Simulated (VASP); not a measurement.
## CoSn: single point with PBE

CoSn:

```
Co Sn
1.0
     5.29570    0.00000    0.00000
    -2.64785    4.58621    0.00000
     0.00000    0.00000    4.23120
Co Sn
3 3
Direct
  0.00000 0.50000 0.00000
  0.50000 0.50000 0.00000
  0.50000 0.00000 0.00000
  0.66667 0.33333 0.50000
  0.33333 0.66667 0.50000
  0.00000 0.00000 0.00000
```

| Quantity | Value |
| --- | --- |
| Program | VASP 6.6.1 |
| Task | single point |
| Functional | PBE |
| Potentials or basis | VASP PAW PBE potentials, release 64 (Co, Sn_d) |
| Cutoff | 520 eV |
| k mesh | 10 × 10 × 10 |
| Occupations | gaussian, width 0.05 eV |
| Spin | no spin polarisation |
| Dipole correction | no |
| k mesh for the DOS | 15 × 15 × 15 |
| Occupations for the DOS | tetrahedron |
| Further INCAR settings | ALGO = Fast; EDIFF = 1e-06 |

* Valence electrons inside the program's atomic spheres: Co 8.31; Sn 12.43, 12.29 (each value once)

Levels at points of the mesh, in eV from the Fermi level:
```
           k point  band 32  band 33  band 34  band 35  band 36  band 37
(0.00, 0.00, 0.00)    -0.43    -0.40    -0.40     0.50     0.58     1.34
```

It took 25 min on 1 thread of Oxide Virtual Turin-like Processor (shared host), peak memory 0.72 GiB.

Caveat: spin-orbit coupling is left out, which moves the levels of the heavy elements; the run has no spin polarisation. Spin polarisation is off, so any magnetic state and its effect on volume and gap are missing.
